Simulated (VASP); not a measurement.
# WSe in VASP: single point with PBE

Aim: the single point of WSe with PBE.

All numbers are computed with VASP 6.6.1; they aren't measurements. Logs are shortened: lines on timing, memory, paths and dates and some standing lists are left out, and cuts for length are marked.

## (1) The cell of the first run

The cell holds a slab with vacuum, 4 atoms: a = 3.318 Å, b = 3.318 Å, c = 31.658 Å, α = 90.00°, β = 90.00°, γ = 120.00°.

## (2) Single point, PBE

Contents of INCAR:

```
SYSTEM = WSe
PREC = Accurate
ENCUT = 400
EDIFF = 1E-6
ISMEAR = -1
SIGMA = 0.05
LREAL = .FALSE.
LASPH = .TRUE.
NELM = 120
ALGO = Normal
ISIF = 2
LWAVE = .FALSE.
LCHARG = .FALSE.
GGA = PE
NBANDS = 28
GGA_COMPAT = .FALSE.
NELMDL = -8
```

Contents of KPOINTS:

```
regular mesh
0
G
  9 9 1
  0 0 0
```

Contents of POSCAR:

```
WSe
1.0
    3.3179375931      0.0000000000      0.0000000000
   -1.6589687965      2.8734182438      0.0000000000
    0.0000000000      0.0000000000     31.6581424200
W Se
2 2
Direct
    0.0000000000      0.0000000000      0.2373307943
    0.0000000000      0.0000000000      0.7626692057
    0.3333333333      0.6666666667      0.2889780641
    0.3333333333      0.6666666667      0.7110219359
```

Potentials or basis: VASP PAW PBE potentials, release 64 (W_sv, Se).

The run is started by

```console
$ cat potpaw_PBE.64/W_sv/POTCAR potpaw_PBE.64/Se/POTCAR > POTCAR
$ mpirun -np 1 vasp_std > vasp.out
```

OUTCAR:

```text
SYSTEM = WSe
   PREC = Accurate
   ENCUT = 400
   EDIFF = 1E-6
   ISMEAR = -1
   LREAL = .FALSE.
   LASPH = .TRUE.
   NELM = 120
   ISIF = 2
   GGA = PE
   NELMDL = -8

 ion  position               nearest neighbor table
   1  0.000  0.000  0.237-   3 2.52   3 2.52   3 2.52
   2  0.000  0.000  0.763-   4 2.52   4 2.52   4 2.52
   3  0.333  0.667  0.289-   1 2.52   1 2.52   1 2.52
   4  0.333  0.667  0.711-   2 2.52   2 2.52   2 2.52

  LATTYP: Found a hexagonal cell.
 ALAT       =     3.3179375931
 C/A-ratio  =     9.5415123195

  Lattice vectors:

 A1 = (   3.3179375931,   0.0000000000,   0.0000000000)
 A2 = (  -1.6589687965,   2.8734182438,   0.0000000000)
 A3 = (   0.0000000000,   0.0000000000,  31.6581424200)

Analysis of symmetry for initial positions (statically):
=====================================================================
 Subroutine PRICEL returns:
 Original cell was already a primitive cell.

 Routine SETGRP: Setting up the symmetry group for a
 hexagonal supercell.

 Subroutine GETGRP returns: Found 12 space group operations
 (whereof 12 operations were pure point group operations)
 out of a pool of 24 trial point group operations.

The static configuration has the point symmetry D_3h.

Analysis of symmetry for dynamics (positions and initial velocities):
=====================================================================
 Subroutine PRICEL returns:
 Original cell was already a primitive cell.

 Routine SETGRP: Setting up the symmetry group for a
 hexagonal supercell.

 Subroutine GETGRP returns: Found 12 space group operations
 (whereof 12 operations were pure point group operations)
 out of a pool of 24 trial point group operations.

The dynamic configuration has the point symmetry D_3h.

 Subroutine INISYM returns: Found 12 space group operations
 (whereof 12 operations are pure point group operations),
 and found     1 'primitive' translations

----------------------------------------------------------------------------------------

                                     Primitive cell

  volume of cell :     301.8231

  direct lattice vectors                    reciprocal lattice vectors
     3.317937593  0.000000000  0.000000000     0.301392046  0.174008779  0.000000000
    -1.658968796  2.873418244  0.000000000     0.000000000  0.348017558  0.000000000
     0.000000000  0.000000000 31.658142420     0.000000000  0.000000000  0.031587450

  length of vectors
     3.317937593  3.317937593 31.658142420     0.348017558  0.348017558  0.031587450

  position of ions in fractional coordinates (direct lattice)
     0.000000000  0.000000000  0.237330794
     0.000000000  0.000000000  0.762669206
     0.333333333  0.666666667  0.288978064
     0.333333333  0.666666667  0.711021936

  ion indices of the primitive-cell ions
   primitive index   ion index
                 1           1
                 2           2
                 3           3
                 4           4

----------------------------------------------------------------------------------------

 KPOINTS: regular mesh

Automatic generation of k-mesh.
 Grid dimensions read from file:
 generate k-points for:    9    9    1

 Generating k-lattice:

  Cartesian coordinates                     Fractional coordinates (reciprocal lattice)
     0.033488005  0.019334309  0.000000000     0.111111111  0.000000000  0.000000000
     0.000000000  0.038668618  0.000000000     0.000000000  0.111111111  0.000000000
     0.000000000  0.000000000  0.031587450     0.000000000  0.000000000  1.000000000

  Length of vectors
     0.038668618  0.038668618  0.031587450

  Shift w.r.t. Gamma in fractional coordinates (k-lattice)
     0.000000000  0.000000000  0.000000000

 Subroutine IBZKPT returns following result:
 ===========================================

 Found     12 irreducible k-points:

 Following reciprocal coordinates:
            Coordinates               Weight
  0.000000  0.000000  0.000000      1.000000
  0.111111 -0.000000  0.000000      6.000000
  0.222222 -0.000000  0.000000      6.000000
  0.333333 -0.000000  0.000000      6.000000
  0.444444 -0.000000  0.000000      6.000000
  0.111111  0.111111  0.000000      6.000000
  0.222222  0.111111  0.000000     12.000000
  0.333333  0.111111  0.000000     12.000000
  0.444444  0.111111  0.000000      6.000000
  0.222222  0.222222  0.000000      6.000000
  0.333333  0.222222  0.000000     12.000000
  0.333333  0.333333  0.000000      2.000000
   k-points           NKPTS =     12   k-points in BZ     NKDIM =     12   number of bands    NBANDS=     28
   number of dos      NEDOS =    301   number of ions     NIONS =      4
   total plane-waves  NPLWV = 120960
   dimension x,y,z NGX =    24 NGY =   24 NGZ =  210
   dimension x,y,z NGXF=    48 NGYF=   48 NGZF=  420
   ions per type =               2   2
   NGX,Y,Z   is equivalent  to a cutoff of  12.03, 12.03, 11.03 a.u.
   NGXF,Y,Z  is equivalent  to a cutoff of  24.05, 24.05, 22.06 a.u.
 SYSTEM =  WSe
   PREC   = accura    normal or accurate (medium, high low for compatibility)
   ISTART =      0    job   : 0-new  1-cont  2-samecut
   ICHARG =      2    charge: 1-file 2-atom 10-const
   ISPIN  =      1    spin polarized calculation?
   LNONCOLLINEAR =      F non collinear calculations
   LSORBIT =      F    spin-orbit coupling
   LASPH  =      T    aspherical Exc in radial PAW
   ENCUT  =  400.0 eV  29.40 Ry    5.42 a.u.   5.41  5.41 51.63*2*pi/ulx,y,z
   NELM   =    120;   NELMIN=  2; NELMDL= -8     # of ELM steps
   EDIFF  = 0.1E-05   stopping-criterion for ELM
   LREAL  =      F    real-space projection
   EDIFFG = 0.1E-04   stopping-criterion for IOM
   NSW    =      0    number of steps for IOM
   IBRION =     -1    ionic relax: 0-MD 1-quasi-New 2-CG
   NFREE  =      0    steps in history (QN), initial steepest desc. (CG)
   ISIF   =      2    stress and relaxation
   ISYM   =      2    0-nonsym 1-usesym 2-fastsym
   POTIM  = 0.5000    time-step for ionic-motion
   TEBEG  =    0.0;   TEEND  =   0.0 temperature during run
   PSTRESS=    0.0 pullay stress
   NELECT =      40.0000    total number of electrons
   NUPDOWN=      -1.0000    fix difference up-down
   EMIN   =  10.00;   EMAX   =-10.00  energy-range for DOS
   EFERMI =   0.00;   METHOD = LEGACY
   ISMEAR =    -1;   SIGMA  =   0.05  broadening in eV -4-tet -1-fermi 0-gaus
   EFERMI_NEDOS =   21; number of points for ismear=-14 and -15
   IALGO  =     38    algorithm
   IMIX   =      4    mixing-type and parameters
     AMIX     =   0.40;   BMIX     =  1.00
     AMIX_MAG =   1.60;   BMIX_MAG =  1.00
  volume/ion in A,a.u.               =      75.46       509.20
  Fermi-wavevector in a.u.,A,eV,Ry     =   0.834662  1.577283  9.478645  0.696661
  Thomas-Fermi vector in A             =   1.948091
   LORBIT       =      0    0 simple, 1 ext, 2 COOP (PROOUT), +10 PAW based schemes
   GGA     = PE    functional components
   LHFCALC =     F    Hartree Fock is set to
   AEXX    =    0.0000 exact exchange contribution
   IVDW    =     0    specifies the selected vdW correction
   LEPSILON=     F    determine dielectric tensor
   LRPA    =     F    only Hartree local field effects (RPA)
 non-spin polarized calculation
  energy-cutoff  :      400.00
  volume of cell :      301.82
 maximum number of plane-waves:      5539
 NGX is ok and might be reduce to    24

 number of electron      39.9999996 magnetization

 Free energy of the ion-electron system (eV)
  ---------------------------------------------------
  ext. energy  EPLUGINS =         0.00000000
  ---------------------------------------------------
  free energy    TOTEN  =       -29.36436394 eV

  energy without entropy =      -29.35924232  energy(sigma->0) =      -29.36180313

 E-fermi :  -1.5740     XC(G=0):  -3.9997

 val. band max:       -1.7624665859   @ k =   0.4444  -0.0000   0.0000
 cond. band min:      -1.4064602677   @ k =   0.1111   0.1111   0.0000
 fundamental gap:      0.3560063182
 Fermi energy:        -1.5740406042

 k-point     1 :       0.0000    0.0000    0.0000
  band No.  band energies     occupation
      1     -75.9164      2.00000
      2     -75.9164      2.00000
      3     -40.1476      2.00000
      4     -40.1476      2.00000
      5     -39.9332      2.00000
      6     -39.9332      2.00000
[... 20 lines left out ...]
     27       1.5634      0.00000
     28       1.5634      0.00000

 k-point     2 :       0.1111   -0.0000    0.0000
  band No.  band energies     occupation
      1     -75.9154      2.00000
      2     -75.9154      2.00000
      3     -40.1441      2.00000
      4     -40.1441      2.00000
      5     -39.9555      2.00000
      6     -39.9555      2.00000
[... 20 lines left out ...]
     27       1.6520      0.00000
     28       1.6520      0.00000

 k-point     3 :       0.2222   -0.0000    0.0000
  band No.  band energies     occupation
      1     -75.9129      2.00000
      2     -75.9129      2.00000
      3     -40.1352      2.00000
      4     -40.1352      2.00000
      5     -40.0115      2.00000
      6     -40.0115      2.00000
[... 20 lines left out ...]
     27       1.7504      0.00000
     28       1.7504      0.00000

 k-point     4 :       0.3333   -0.0000    0.0000
  band No.  band energies     occupation
      1     -75.9101      2.00000
      2     -75.9101      2.00000
      3     -40.1251      2.00000
      4     -40.1251      2.00000
      5     -40.0745      2.00000
      6     -40.0745      2.00000
[... 20 lines left out ...]
     27       2.1562      0.00000
     28       2.1570      0.00000

 k-point     5 :       0.4444   -0.0000    0.0000
  band No.  band energies     occupation
      1     -75.9083      2.00000
      2     -75.9082      2.00000
      3     -40.1205      2.00000
      4     -40.1205      2.00000
      5     -40.1133      2.00000
      6     -40.1133      2.00000
[... 20 lines left out ...]
     27       2.6369      0.00000
     28       2.6370      0.00000

 k-point     6 :       0.1111    0.1111    0.0000
  band No.  band energies     occupation
      1     -75.9137      2.00000
      2     -75.9137      2.00000
      3     -40.1379      2.00000
      4     -40.1379      2.00000
      5     -39.9927      2.00000
      6     -39.9927      2.00000
[... 20 lines left out ...]
     27       1.8034      0.00000
     28       1.8041      0.00000

 k-point     7 :       0.2222    0.1111    0.0000
  band No.  band energies     occupation
      1     -75.9110      2.00000
      2     -75.9110      2.00000
      3     -40.1284      2.00000
      4     -40.1284      2.00000
      5     -40.0476      2.00000
      6     -40.0476      2.00000
[... 20 lines left out ...]
     27       2.1387      0.00000
     28       2.1397      0.00000

 k-point     8 :       0.3333    0.1111    0.0000
  band No.  band energies     occupation
      1     -75.9087      2.00000
      2     -75.9087      2.00000
      3     -40.1201      2.00000
      4     -40.1201      2.00000
      5     -40.0952      2.00000
      6     -40.0952      2.00000
[... 20 lines left out ...]
     27       2.6947      0.00000
     28       2.6950      0.00000

 k-point     9 :       0.4444    0.1111    0.0000
  band No.  band energies     occupation
      1     -75.9078      2.00000
      2     -75.9078      2.00000
      3     -40.1175      2.00000
      4     -40.1175      2.00000
      5     -40.1131      2.00000
      6     -40.1131      2.00000
[... 20 lines left out ...]
     27       2.5454      0.00000
     28       2.5454      0.00000

 k-point    10 :       0.2222    0.2222    0.0000
  band No.  band energies     occupation
      1     -75.9089      2.00000
      2     -75.9089      2.00000
      3     -40.1204      2.00000
      4     -40.1204      2.00000
      5     -40.0782      2.00000
      6     -40.0782      2.00000
[... 20 lines left out ...]
     27       2.7361      0.00000
     28       2.7365      0.00000

 k-point    11 :       0.3333    0.2222    0.0000
  band No.  band energies     occupation
      1     -75.9074      2.00000
      2     -75.9074      2.00000
      3     -40.1147      2.00000
      4     -40.1147      2.00000
      5     -40.0934      2.00000
      6     -40.0934      2.00000
[... 20 lines left out ...]
     27       2.6188      0.00000
     28       2.6188      0.00000

 k-point    12 :       0.3333    0.3333    0.0000
  band No.  band energies     occupation
      1     -75.9070      2.00000
      2     -75.9070      2.00000
      3     -40.1126      2.00000
      4     -40.1126      2.00000
      5     -40.0718      2.00000
      6     -40.0718      2.00000
[... 20 lines left out ...]
     27       2.4057      0.00000
     28       2.4057      0.00000

------------------------ aborting loop because EDIFF is reached ----------------------------------------

  FORCE on cell =-STRESS in cart. coord.  units (eV):
  Direction    XX          YY          ZZ          XY          YZ          ZX
  --------------------------------------------------------------------------------------
  -------------------------------------------------------------------------------------
  Total      -10.6179315    -10.6179315      0.0400493     -0.0000000      0.0000000     -0.0000000
  in kB      -56.3635079    -56.3635079      0.2125947     -0.0000000      0.0000000     -0.0000000
  external PRESSURE =     -37.5048070 kB  Pullay stress =       0.0000000 kB

 VOLUME and BASIS-vectors are now :
 -----------------------------------------------------------------------------
  energy-cutoff  :      400.00
  volume of cell :      301.82
      direct lattice vectors                 reciprocal lattice vectors
     3.317937593  0.000000000  0.000000000     0.301392046  0.174008779  0.000000000
    -1.658968796  2.873418244  0.000000000     0.000000000  0.348017558  0.000000000
     0.000000000  0.000000000 31.658142420     0.000000000  0.000000000  0.031587450

 POSITION                                       TOTAL-FORCE (eV/Angst)
 -----------------------------------------------------------------------------------
      0.00000      0.00000      7.51345        -0.000000      0.000000     -0.024650
      0.00000      0.00000     24.14469        -0.000000      0.000000      0.024650
     -0.00000      1.91561      9.14851         0.000000     -0.000000      0.024476
     -0.00000      1.91561     22.50963         0.000000     -0.000000     -0.024476
 -----------------------------------------------------------------------------------
    total drift:                                0.000000     -0.000000     -0.000000

  FREE ENERGIE OF THE ION-ELECTRON SYSTEM (eV)
  ---------------------------------------------------
  free  energy   TOTEN  =       -29.3643639421 eV

  energy  without entropy=      -29.3592423179  energy(sigma->0) =      -29.36180313
```

Run time: 3.8 min. Hardware: 1 thread of Intel Xeon 8481C, shared host; peak memory 0.35 GiB.

What came out:

```yaml
Free_energy: -29.3644 eV
Largest_force: 0.025 eV/Å
Band_gap_on_the_k_mesh: 0.36 eV (least direct gap 0.76 eV)
```

Forces on the atoms (eV/Å):
```
W    0.000  0.000 -0.025
W    0.000  0.000  0.025
Se   0.000  0.000  0.024
Se   0.000  0.000 -0.024
```

Caveat: there is no dipole correction, which matters where the two faces differ; spin-orbit coupling is left out, which moves the levels of the heavy elements.
